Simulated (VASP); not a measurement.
# MoSeS in VASP: single point with PBEsol+D4

Aim: the single point of MoSeS with PBEsol+D4.

All numbers are computed with VASP 6.6.1; they aren't measurements. Logs are shortened: lines on timing, memory, paths and dates and some standing lists are left out, and cuts for length are marked.

### Step 1. The cell of the first run

The cell holds a slab with vacuum, 3 atoms: a = 3.155 Å, b = 3.155 Å, c = 24.520 Å, α = 90.00°, β = 90.00°, γ = 120.00°.

### Step 2. Single point, PBEsol+D4

Input file INCAR:

```
  PREC = Accurate
  ENCUT = 400
  EDIFF = 1E-6
  ISMEAR = 0
  SIGMA = 0.04
  LREAL = F
  LASPH = T
  NELM = 120
  ALGO = Normal
  ISIF = 2
  LWAVE = F
  LCHARG = F
  LDIPOL = T
  IDIPOL = 3
  DIPOL = 0.5 0.5 0.621
  GGA = PS
  IVDW = 13
  NBANDS = 20
  GGA_COMPAT = F
  NELMDL = -8
```

Input file KPOINTS:

```
regular mesh
0
Gamma
  12 12 1
```

Input file POSCAR:

```
MoSeS
1.0
    3.1552981984      0.0000000000      0.0000000000
   -1.5776490992      2.7325683963      0.0000000000
    0.0000000000      0.0000000000     24.5200000000
S Mo Se
1 1 1
Direct
    0.0000000000      0.0000000000      0.5555068830
    0.3333333333      0.6666666667      0.6181193771
    0.0000000000      0.0000000000      0.6879995671
```

Potentials or basis: VASP PAW PBE potentials, release 64 (S, Mo_sv, Se).

The run is started by

```console
$ cat potpaw_PBE.64/S/POTCAR potpaw_PBE.64/Mo_sv/POTCAR potpaw_PBE.64/Se/POTCAR > POTCAR
$ mpirun -np 1 vasp_std > vasp.out
```

OUTCAR:

```text
PREC = Accurate
   ENCUT = 400
   EDIFF = 1E-6
   ISMEAR = 0
   LREAL = F
   LASPH = T
   NELM = 120
   ISIF = 2
   GGA = PS
   IVDW = 13
   NELMDL = -8

 ion  position               nearest neighbor table
   1  0.000  0.000  0.556-   2 2.38   2 2.38   2 2.38
   2  0.333  0.667  0.618-   1 2.38   1 2.38   1 2.38   3 2.50   3 2.50   3 2.50
   3  0.000  0.000  0.688-   2 2.50   2 2.50   2 2.50

  LATTYP: Found a hexagonal cell.
 ALAT       =     3.1552981984
 C/A-ratio  =     7.7710563180

  Lattice vectors:

 A1 = (   3.1552981984,   0.0000000000,   0.0000000000)
 A2 = (  -1.5776490992,   2.7325683963,   0.0000000000)
 A3 = (   0.0000000000,   0.0000000000,  24.5200000000)

Analysis of symmetry for initial positions (statically):
=====================================================================
 Subroutine PRICEL returns:
 Original cell was already a primitive cell.

 Routine SETGRP: Setting up the symmetry group for a
 hexagonal supercell.

 Subroutine GETGRP returns: Found  6 space group operations
 (whereof  6 operations were pure point group operations)
 out of a pool of 24 trial point group operations.

The static configuration has the point symmetry C_3v.

Analysis of symmetry for dynamics (positions and initial velocities):
=====================================================================
 Subroutine PRICEL returns:
 Original cell was already a primitive cell.

 Routine SETGRP: Setting up the symmetry group for a
 hexagonal supercell.

 Subroutine GETGRP returns: Found  6 space group operations
 (whereof  6 operations were pure point group operations)
 out of a pool of 24 trial point group operations.

The dynamic configuration has the point symmetry C_3v.

 Subroutine INISYM returns: Found  6 space group operations
 (whereof  6 operations are pure point group operations),
 and found     1 'primitive' translations

----------------------------------------------------------------------------------------

                                     Primitive cell

  volume of cell :     211.4131

  direct lattice vectors                    reciprocal lattice vectors
     3.155298198  0.000000000  0.000000000     0.316927256  0.182978037  0.000000000
    -1.577649099  2.732568396  0.000000000     0.000000000  0.365956073  0.000000000
     0.000000000  0.000000000 24.520000000     0.000000000  0.000000000  0.040783034

[... 83 lines left out ...]
   IBRION =     -1    ionic relax: 0-MD 1-quasi-New 2-CG
   NFREE  =      0    steps in history (QN), initial steepest desc. (CG)
   ISIF   =      2    stress and relaxation
   ISYM   =      2    0-nonsym 1-usesym 2-fastsym
   POTIM  = 0.5000    time-step for ionic-motion
   TEBEG  =    0.0;   TEEND  =   0.0 temperature during run
   PSTRESS=    0.0 pullay stress
   NELECT =      26.0000    total number of electrons
   NUPDOWN=      -1.0000    fix difference up-down
   EMIN   =  10.00;   EMAX   =-10.00  energy-range for DOS
   EFERMI =   0.00;   METHOD = LEGACY
   ISMEAR =     0;   SIGMA  =   0.04  broadening in eV -4-tet -1-fermi 0-gaus
   EFERMI_NEDOS =   21; number of points for ismear=-14 and -15
   IALGO  =     38    algorithm
   IMIX   =      4    mixing-type and parameters
     AMIX     =   0.40;   BMIX     =  1.00
     AMIX_MAG =   1.60;   BMIX_MAG =  1.00
  volume/ion in A,a.u.               =      70.47       475.56
  Fermi-wavevector in a.u.,A,eV,Ry     =   0.814120  1.538464  9.017833  0.662792
  Thomas-Fermi vector in A             =   1.923970
   LORBIT       =      0    0 simple, 1 ext, 2 COOP (PROOUT), +10 PAW based schemes
   GGA     = PS    functional components
   LHFCALC =     F    Hartree Fock is set to
   AEXX    =    0.0000 exact exchange contribution
   IVDW    =    13    specifies the selected vdW correction
   LEPSILON=     F    determine dielectric tensor
   LRPA    =     F    only Hartree local field effects (RPA)
 non-spin polarized calculation
 Gauss-broadening in eV      SIGMA  =   0.04
  energy-cutoff  :      400.00
  volume of cell :      211.41
 maximum number of plane-waves:      3862
 NGX is ok and might be reduce to    24
   NGX = 11   NGY = 11   NGZ = 79

 dipolmoment           0.000000      0.000000      0.000017 electrons x Angstroem

 number of electron      26.0000000 magnetization

 dipolmoment           0.000000      0.000000     -0.034228 electrons x Angstroem

 Free energy of the ion-electron system (eV)
  ---------------------------------------------------
  ext. energy  EPLUGINS =         0.00000000
  ---------------------------------------------------
  free energy    TOTEN  =       -22.45811526 eV

  energy without entropy =      -22.45811526  energy(sigma->0) =      -22.45811526

 E-fermi :  -2.2148     XC(G=0):  -3.2901

 val. band max:       -2.4031562265   @ k =   0.3333   0.3333   0.0000
 cond. band min:      -0.7155209507   @ k =   0.1667   0.1667   0.0000
 fundamental gap:      1.6876352758
 Fermi energy:        -2.2148255589

 k-point     1 :       0.0000    0.0000    0.0000
  band No.  band energies     occupation
      1     -63.0214      2.00000
      2     -37.2752      2.00000
      3     -36.9731      2.00000
      4     -36.9731      2.00000
      5     -16.9407      2.00000
      6     -15.5638      2.00000
[... 426 lines left out ...]
     19       4.7656      0.00000
     20       7.0659      0.00000

------------------------ aborting loop because EDIFF is reached ----------------------------------------

 vacuum level on the upper side and lower side of the slab       (xc-potential included)        -0.358         0.342

  DFT-D4 for vdW energy calculation

  Edisp (eV):   -0.55110

  FORCE on cell =-STRESS in cart. coord.  units (eV):
  Direction    XX          YY          ZZ          XY          YZ          ZX
  --------------------------------------------------------------------------------------
  -------------------------------------------------------------------------------------
  Total       0.84935     0.84935     0.06209    -0.00000     0.00000     0.00000
  in kB       6.43673     6.43673     0.47051    -0.00000     0.00000     0.00000
  external pressure =        4.45 kB  Pullay stress =        0.00 kB

 VOLUME and BASIS-vectors are now :
 -----------------------------------------------------------------------------
  energy-cutoff  :      400.00
  volume of cell :      211.41
      direct lattice vectors                 reciprocal lattice vectors
     3.155298198  0.000000000  0.000000000     0.316927256  0.182978037  0.000000000
    -1.577649099  2.732568396  0.000000000     0.000000000  0.365956073  0.000000000
     0.000000000  0.000000000 24.520000000     0.000000000  0.000000000  0.040783034

 POSITION                                       TOTAL-FORCE (eV/Angst)
 -----------------------------------------------------------------------------------
      0.00000      0.00000     13.62103        -0.000000      0.000000     -0.061144
     -0.00000      1.82171     15.15629         0.000000     -0.000000      0.017220
      0.00000      0.00000     16.86975        -0.000000      0.000000      0.043923
 -----------------------------------------------------------------------------------
    total drift:                                0.000000     -0.000000      0.000295

  FREE ENERGIE OF THE ION-ELECTRON SYSTEM (eV)
  ---------------------------------------------------
  free  energy   TOTEN  =       -23.0092165985 eV

  energy  without entropy=      -23.0092165985  energy(sigma->0) =      -23.00921660

 vacuum level on the upper side and lower side of the slab         2.843         3.561
```

OSZICAR:

```text
N       E                     dE             d eps       ncg     rms          rms(c)
DAV:   1     0.124599331916E+03    0.12460E+03   -0.12065E+04  1064   0.820E+02
DAV:   2    -0.143827281835E+02   -0.13898E+03   -0.13547E+03  1076   0.199E+02
DAV:   3    -0.235823035913E+02   -0.91996E+01   -0.91415E+01  1012   0.460E+01
[... 17 lines left out ...]
DAV:  21    -0.224580518066E+02   -0.19691E-04   -0.28097E-07   784   0.272E-03    0.239E-03
DAV:  22    -0.224580966188E+02   -0.44812E-04   -0.20448E-06   812   0.453E-03    0.171E-03
DAV:  23    -0.224581034417E+02   -0.68230E-05   -0.91718E-08   716   0.117E-03    0.161E-03
DAV:  24    -0.224581144769E+02   -0.11035E-04   -0.44567E-07   692   0.172E-03    0.484E-04
DAV:  25    -0.224581152642E+02   -0.78726E-06   -0.15772E-08   608   0.436E-04
   1 F= -.23009217E+02 E0= -.23009217E+02  d E =-.739282E-13
```

stdout:

```text
POSCAR found type information on POSCAR S MoSe
 POSCAR found :  3 types and       3 ions
 scaLAPACK will be used
 -----------------------------------------------------------------------------
|                                                                             |
|                                                                             |
|     You enforced a specific xc type in the INCAR file but a different       |
|     I HOPE YOU KNOW WHAT YOU ARE DOING!                                     |
|                                                                             |
 -----------------------------------------------------------------------------

 LDA part: xc-table for (Slater+PW92), standard interpolation
 POSCAR, INCAR and KPOINTS ok, starting setup
 FFT: planning ... GRIDC
 FFT: planning ... GRID_SOFT
 FFT: planning ... GRID
 WAVECAR not read
 entering main loop
```

Wall time 3.1 min (1 thread of Intel Xeon 8259CL, shared host); peak memory 0.29 GiB.

Results:

```yaml
Free_energy: -23.0092 eV
Largest_force: 0.061 eV/Å
Band_gap_on_the_k_mesh: 1.69 eV (least direct gap 1.88 eV)
Dispersion_energy_per_atom: -0.184 eV
```

Forces on the atoms (eV/Å):
```
S    0.000  0.000 -0.061
Mo   0.000  0.000  0.017
Se   0.000  0.000  0.044
```

Levels at points of the mesh, in eV from the valence-band top:
```
           k point  band 9  band 10  band 11  band 12  band 13  band 14  band 15  band 16  band 17  band 18
(0.00, 0.00, 0.00)   -2.40    -2.18    -1.05    -1.05    -0.24     3.07     3.07     3.45     3.45     4.82
(0.50, 0.00, 0.00)   -4.08    -2.99    -2.07    -0.69    -0.54     2.41     2.74     3.84     4.44     5.98
```

Caveat: the PAW data sets were made with another functional, which shifts forces and pressure a little.
